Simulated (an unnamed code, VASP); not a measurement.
# One calculation of Ta3N, two programs

```
Ta N
1.0
     2.16213    1.24831    4.31322
    -2.16213    1.24831    4.31322
     0.00000   -2.49661    4.31322
Ta N
3 1
Direct
  0.70201 0.70201 0.70201
  0.29799 0.29799 0.29799
  0.50000 0.50000 0.50000
  0.00000 0.00000 0.00000
```

Alike in both runs: task relaxation of cell and atoms; functional PBE; k mesh 6 × 6 × 6; occupations gaussian, width 0.1 eV; no spin polarisation.

```csv
,VASP,unnamed code
version,VASP 6.6.1,unnamed code
potentials or method,"VASP PAW PBE potentials, release 64 (Ta_pv, N)","scalar-relativistic, plane waves, PAW"
plane-wave cutoff (eV),600,420
valence electrons in the cell,38,44
```

```csv
,VASP,unnamed code,unnamed code less VASP
"gap on the k mesh at the Fermi level, each at its own relaxed structure (eV)",none,none,-
relaxed volume (Å³/atom),14.86,15.01,+0.154
relaxed length of the cell vector where the two differ most in proportion (Å),7.316,7.549,+0.2322
```

A gap of «none» marks a metal or a gap that the smearing closes. VASP's potentials hold 38 valence electrons a cell and the unnamed code's 44, so a difference there can come from the potentials and not from the codes.

Neither program's run includes spin-orbit coupling.

Time and hardware:

|  | VASP | unnamed code |
| --- | --- | --- |
| wall time | not given | 69 s |
| run on | 1 core | 1 thread |
| processor | Intel Xeon 6975P-C (Granite Rapids) | Intel Xeon Platinum 8488C (Sapphire Rapids) |
| launch command | `mpirun -np 1 vasp_std > vasp.out` | `dft run input.yaml --threads 1 --pin off --max-ram 2560MiB --backend cpu --events-out ev --progress --plain --runs-dir out` |

Each run was timed once on a host shared with other jobs, which can slow it. The unnamed code's time covers its whole relaxation, of 28 steps. The unnamed code was a development build. These times show the scale of the cost.
